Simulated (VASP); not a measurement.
# Si7Ge (P1) in VASP: single point with PBEsol

Aim: the single point of Si7Ge with PBEsol.

All numbers are computed with VASP 6.6.1; they aren't measurements. Logs are shortened: lines on timing, memory, paths and dates and some standing lists are left out, and cuts for length are marked.

## (1) The cell of the first run

The typed cell holds 8 atoms: a = 5.978 Å, b = 5.513 Å, c = 5.531 Å, α = 91.08°, β = 87.73°, γ = 85.39°.

## (2) Single point, PBEsol (atoms moved at random and the cell strained at random)

Contents of INCAR:

```
ALGO     = Normal         # electronic algorithm
EDIFF    = 1E-7           # SCF threshold, eV
ENCUT    = 520            # plane-wave cutoff, eV
GGA      = PS             # functional
ISIF     = 2              # what is computed and relaxed
ISMEAR   = 0              # smearing method
LASPH    = True           # aspherical terms in the spheres
LCHARG   = True           # write CHGCAR
LELF     = True           # ELF
LREAL    = False          # projectors in reciprocal space
LVHAR    = True         
LWAVE    = False          # write WAVECAR
NBANDS   = 31             # bands
NELM     = 100            # most SCF steps
PREC     = Accurate       # precision mode
SIGMA    = 0.03           # smearing width, eV
```

Contents of KPOINTS:

```
k-points
0
Gamma
  6 6 6
```

Contents of POSCAR:

```
Si7Ge
1.0
    5.9728379705      0.2313618810      0.1151712021
    0.2313618810      5.5082435162     -0.0546013893
    0.1151712021     -0.0546013893      5.5296575660
Si Ge
7 1
Direct
    0.2731954006      0.2963181680      0.2438155390
   -0.0234510288      0.4875572429      0.4462872320
    0.4888480776      0.4721469746      0.0182460717
    0.4852796404      0.0017125688      0.5059822171
    0.7531063245      0.2556329509      0.7185952733
    0.7074386680      0.7429095044      0.2481351225
    0.2919957351      0.7746549380      0.7913797694
    0.0235871826     -0.0309323476      0.0275587751
```

Potentials or basis: VASP PAW PBE potentials, release 64 (Si, Ge_d).

Command:

```console
$ cat potpaw_PBE.64/Si/POTCAR potpaw_PBE.64/Ge_d/POTCAR > POTCAR
$ mpirun -np 1 vasp_std > vasp.out
```

OUTCAR:

```text
EDIFF = 1E-7
   ENCUT = 520
   GGA = PS
   ISIF = 2
   ISMEAR = 0
   LASPH = True
   LREAL = False
   NELM = 100
   PREC = Accurate

 ion  position               nearest neighbor table
   1  0.273  0.296  0.244-   3 2.07   2 2.24   4 2.50   8 2.72
   2  0.977  0.488  0.446-   1 2.24   6 2.37   5 2.42
   3  0.489  0.472  0.018-   1 2.07   7 2.37   6 2.43   5 2.47
   4  0.485  0.002  0.506-   6 2.30   7 2.36   1 2.50   5 2.52
   5  0.753  0.256  0.719-   2 2.42   3 2.47   4 2.52   8 2.82
   6  0.707  0.743  0.248-   4 2.30   2 2.37   3 2.43   8 2.62
   7  0.292  0.775  0.791-   8 2.22   4 2.36   3 2.37
   8  0.024  0.969  0.028-   7 2.22   6 2.62   1 2.72   5 2.82

  LATTYP: Found a triclinic cell.
 ALAT       =    10.0279620577
 B/A-ratio  =     1.2418181267
 C/A-ratio  =     0.5961756431
 COS(alpha) =     0.0003458617
 COS(beta)  =     0.6184915812
 COS(gamma) =     0.7474366289

  Lattice vectors:

 A1 = (  -6.0890286494,  -5.7942067865,   5.4690877532)
 A2 = (  -0.0010194768,  -5.6174462948,  11.1139165213)
 A3 = (  -5.9728379705,  -0.2313618810,  -0.1151712021)

Analysis of symmetry for initial positions (statically):
=====================================================================
 Subroutine PRICEL returns:
 Original cell was already a primitive cell.

 Routine SETGRP: Setting up the symmetry group for a
 triclinic supercell.

 Subroutine GETGRP returns: Found  1 space group operations
 (whereof  1 operations were pure point group operations)
 out of a pool of  2 trial point group operations.

The static configuration has the point symmetry C_1 .

Analysis of symmetry for dynamics (positions and initial velocities):
=====================================================================
 Subroutine PRICEL returns:
 Original cell was already a primitive cell.

 Routine SETGRP: Setting up the symmetry group for a
 triclinic supercell.

 Subroutine GETGRP returns: Found  1 space group operations
 (whereof  1 operations were pure point group operations)
 out of a pool of  2 trial point group operations.

The dynamic configuration has the point symmetry C_1 .

 Subroutine INISYM returns: Found  1 space group operations
 (whereof  1 operations are pure point group operations),
 and found     1 'primitive' translations

----------------------------------------------------------------------------------------

                                     Primitive cell

  volume of cell :     181.5351

  direct lattice vectors                    reciprocal lattice vectors
     5.972837970  0.231361881  0.115171202     0.167767653 -0.007082049 -0.003564179
     0.231361881  5.508243516 -0.054601389    -0.007082049  0.181862806  0.001943269
     0.115171202 -0.054601389  5.529657566    -0.003564179  0.001943269  0.180936448

  length of vectors
     5.978426728  5.513370681  5.531126333     0.167954887  0.182011021  0.180981982

  position of ions in fractional coordinates (direct lattice)
     0.273195401  0.296318168  0.243815539
     0.976548971  0.487557243  0.446287232
     0.488848078  0.472146975  0.018246072
     0.485279640  0.001712569  0.505982217
     0.753106325  0.255632951  0.718595273
     0.707438668  0.742909504  0.248135123
     0.291995735  0.774654938  0.791379769
     0.023587183  0.969067652  0.027558775

  ion indices of the primitive-cell ions
   primitive index   ion index
                 1           1
                 2           2
                 3           3
                 4           4
                 5           5
                 6           6
                 7           7
                 8           8

----------------------------------------------------------------------------------------

 KPOINTS: k-points

Automatic generation of k-mesh.
 Grid dimensions read from file:
 generate k-points for:    6    6    6

 Generating k-lattice:

  Cartesian coordinates                     Fractional coordinates (reciprocal lattice)
     0.027961275 -0.001180341 -0.000594030     0.166666667  0.000000000  0.000000000
    -0.001180341  0.030310468  0.000323878     0.000000000  0.166666667 -0.000000000
    -0.000594030  0.000323878  0.030156075     0.000000000  0.000000000  0.166666667

  Length of vectors
     0.027992481  0.030335170  0.030163664

  Shift w.r.t. Gamma in fractional coordinates (k-lattice)
     0.000000000  0.000000000  0.000000000

 Subroutine IBZKPT returns following result:
 ===========================================

 Found    112 irreducible k-points:

 Following reciprocal coordinates:
            Coordinates               Weight
  0.000000  0.000000  0.000000      1.000000
  0.166667  0.000000 -0.000000      2.000000
  0.333333  0.000000 -0.000000      2.000000
  0.500000  0.000000  0.000000      1.000000
  0.000000  0.166667 -0.000000      2.000000
  0.166667  0.166667 -0.000000      2.000000
[... 16 lines left out ...]
  0.333333  0.000000  0.166667      2.000000
  0.500000  0.000000  0.166667      2.000000
 [... further k-points ...]
   k-points           NKPTS =    112   k-points in BZ     NKDIM =    112   number of bands    NBANDS=     31
   number of dos      NEDOS =    301   number of ions     NIONS =      8
   total plane-waves  NPLWV =  84672
   dimension x,y,z NGX =    48 NGY =   42 NGZ =   42
   dimension x,y,z NGXF=    96 NGYF=   84 NGZF=   84
   ions per type =               7   1
   NGX,Y,Z   is equivalent  to a cutoff of  13.35, 12.66, 12.62 a.u.
   NGXF,Y,Z  is equivalent  to a cutoff of  26.70, 25.33, 25.25 a.u.
 SYSTEM =  unknown system
   PREC   = accura    normal or accurate (medium, high low for compatibility)
   ISTART =      0    job   : 0-new  1-cont  2-samecut
   ICHARG =      2    charge: 1-file 2-atom 10-const
   ISPIN  =      1    spin polarized calculation?
   LNONCOLLINEAR =      F non collinear calculations
   LSORBIT =      F    spin-orbit coupling
   LASPH  =      T    aspherical Exc in radial PAW
   ENCUT  =  520.0 eV  38.22 Ry    6.18 a.u.  11.12 10.25 10.28*2*pi/ulx,y,z
   NELM   =    100;   NELMIN=  2; NELMDL= -5     # of ELM steps
   EDIFF  = 0.1E-06   stopping-criterion for ELM
   LREAL  =      F    real-space projection
   EDIFFG = 0.1E-05   stopping-criterion for IOM
   NSW    =      0    number of steps for IOM
   IBRION =     -1    ionic relax: 0-MD 1-quasi-New 2-CG
   NFREE  =      0    steps in history (QN), initial steepest desc. (CG)
   ISIF   =      2    stress and relaxation
   ISYM   =      2    0-nonsym 1-usesym 2-fastsym
   POTIM  = 0.5000    time-step for ionic-motion
   TEBEG  =    0.0;   TEEND  =   0.0 temperature during run
   PSTRESS=    0.0 pullay stress
   NELECT =      42.0000    total number of electrons
   NUPDOWN=      -1.0000    fix difference up-down
   EMIN   =  10.00;   EMAX   =-10.00  energy-range for DOS
   EFERMI =   0.00;   METHOD = LEGACY
   ISMEAR =     0;   SIGMA  =   0.03  broadening in eV -4-tet -1-fermi 0-gaus
   EFERMI_NEDOS =   21; number of points for ismear=-14 and -15
   IALGO  =     38    algorithm
   IMIX   =      4    mixing-type and parameters
     AMIX     =   0.40;   BMIX     =  1.00
     AMIX_MAG =   1.60;   BMIX_MAG =  1.00
  volume/ion in A,a.u.               =      22.69       153.13
  Fermi-wavevector in a.u.,A,eV,Ry     =   1.005012  1.899196 13.742540  1.010048
  Thomas-Fermi vector in A             =   2.137664
   LORBIT       =      0    0 simple, 1 ext, 2 COOP (PROOUT), +10 PAW based schemes
   GGA     = PS    functional components
   LHFCALC =     F    Hartree Fock is set to
   AEXX    =    0.0000 exact exchange contribution
   IVDW    =     0    specifies the selected vdW correction
   LEPSILON=     F    determine dielectric tensor
   LRPA    =     F    only Hartree local field effects (RPA)
 non-spin polarized calculation
 Gauss-broadening in eV      SIGMA  =   0.03
  energy-cutoff  :      520.00
  volume of cell :      181.54
 maximum number of plane-waves:      4920
 NGX is ok and might be reduce to    48

 number of electron      41.9999994 magnetization

 Free energy of the ion-electron system (eV)
  ---------------------------------------------------
  ext. energy  EPLUGINS =         0.00000000
  ---------------------------------------------------
  free energy    TOTEN  =       -41.58500447 eV

  energy without entropy =      -41.58382711  energy(sigma->0) =      -41.58441579

 E-fermi :   4.8577     XC(G=0):  -9.2229

 val. band max:        4.8576658530   @ k =   0.0000   0.1667   0.1667
 cond. band min:       4.8713139015   @ k =   0.3333   0.5000   0.5000
 fundamental gap:      0.0136480486
 Fermi energy:         4.8577161846

 k-point     1 :       0.0000    0.0000    0.0000
  band No.  band energies     occupation
      1     -19.5414      2.00000
      2     -19.5315      2.00000
      3     -19.5275      2.00000
      4     -19.5066      2.00000
      5     -19.5010      2.00000
      6      -7.0623      2.00000
[... 23 lines left out ...]
     30       7.2201      0.00000
     31       8.3630      0.00000

 k-point     2 :       0.1667    0.0000   -0.0000
  band No.  band energies     occupation
      1     -19.5414      2.00000
      2     -19.5315      2.00000
      3     -19.5275      2.00000
      4     -19.5066      2.00000
      5     -19.5010      2.00000
      6      -6.9713      2.00000
[... 23 lines left out ...]
     30       7.6373      0.00000
     31       8.5099      0.00000

 k-point     3 :       0.3333    0.0000   -0.0000
  band No.  band energies     occupation
      1     -19.5414      2.00000
      2     -19.5315      2.00000
      3     -19.5275      2.00000
      4     -19.5066      2.00000
      5     -19.5010      2.00000
      6      -6.7163      2.00000
[... 703 lines left out ...]
     30       8.5470      0.00000
     31       8.9484      0.00000

 k-point    24 :       0.5000    0.0000    0.1667
  band No.  band energies     occupation
      1     -19.5414      2.00000
      2     -19.5315      2.00000
      3     -19.5275      2.00000
      4     -19.5066      2.00000
      5     -19.5009      2.00000
      6      -6.3944      2.00000
[... 23 lines left out ...]
     30       8.6646      0.00000
     31       8.8666      0.00000

 [... further k-points ...]

------------------------ aborting loop because EDIFF is reached ----------------------------------------

  FORCE on cell =-STRESS in cart. coord.  units (eV):
  Direction    XX          YY          ZZ          XY          YZ          ZX
  --------------------------------------------------------------------------------------
  -------------------------------------------------------------------------------------
  Total       -5.4596286     -2.5753098     -2.5352878     -2.7508779      0.9161038     -7.2677730
  in kB      -48.1851316    -22.7289528    -22.3757299    -24.2784671      8.0852724    -64.1433007
  external PRESSURE =     -31.0966048 kB  Pullay stress =       0.0000000 kB

 VOLUME and BASIS-vectors are now :
 -----------------------------------------------------------------------------
  energy-cutoff  :      520.00
  volume of cell :      181.54
      direct lattice vectors                 reciprocal lattice vectors
     5.972837970  0.231361881  0.115171202     0.167767653 -0.007082049 -0.003564179
     0.231361881  5.508243516 -0.054601389    -0.007082049  0.181862806  0.001943269
     0.115171202 -0.054601389  5.529657566    -0.003564179  0.001943269  0.180936448

 POSITION                                       TOTAL-FORCE (eV/Angst)
 -----------------------------------------------------------------------------------
      1.72839      1.68209      1.36350        -2.326423     -3.917357      2.308510
      5.99697      2.88715      2.55366        -0.704675      1.082489      1.749985
      3.03115      2.71281      0.13142         3.376831      2.544597     -3.294204
      2.95717      0.09408      2.85371         0.358305      1.309208      0.354777
      4.64009      1.54309      4.04636         0.287448     -1.081807      0.745538
      4.42588      4.24225      1.41301         1.184487     -0.330289     -0.568058
      2.01441      4.29133      4.36739         0.013024     -1.527998     -1.571943
      0.36826      5.34181      0.10219        -2.188998      1.921157      0.275395
 -----------------------------------------------------------------------------------
    total drift:                                0.000501     -0.000510     -0.000138

  FREE ENERGIE OF THE ION-ELECTRON SYSTEM (eV)
  ---------------------------------------------------
  free  energy   TOTEN  =       -41.5850044721 eV

  energy  without entropy=      -41.5838271078  energy(sigma->0) =      -41.58441579
```

It took 7.2 min on 1 thread of Intel Xeon Platinum 8259CL at 2.50GHz (Skylake/Cascade Lake), shared host; peak memory 0.64 GiB.

Results:

```
Free energy            : -41.5850 eV
Pressure               : -3.1 GPa
Largest force          : 5.360 eV/Å
Band gap on the k mesh : zero (bands 21 and 22 overlap by 0.61 eV)
```

Forces in eV/Å, atoms in the order of the input:
```
Si  -2.326 -3.917  2.309
Si  -0.705  1.082  1.750
Si   3.377  2.545 -3.294
Si   0.358  1.309  0.355
Si   0.287 -1.082  0.746
Si   1.184 -0.330 -0.568
Si   0.013 -1.528 -1.572
Ge  -2.189  1.921  0.275
```

Caveat: the cell differs from its parent crystal (atoms moved at random and the cell strained at random); the cell stands under tension; semilocal functionals underestimate gaps, and a narrow one can read as zero; the PAW data sets were made with another functional, which shifts forces and pressure a little.
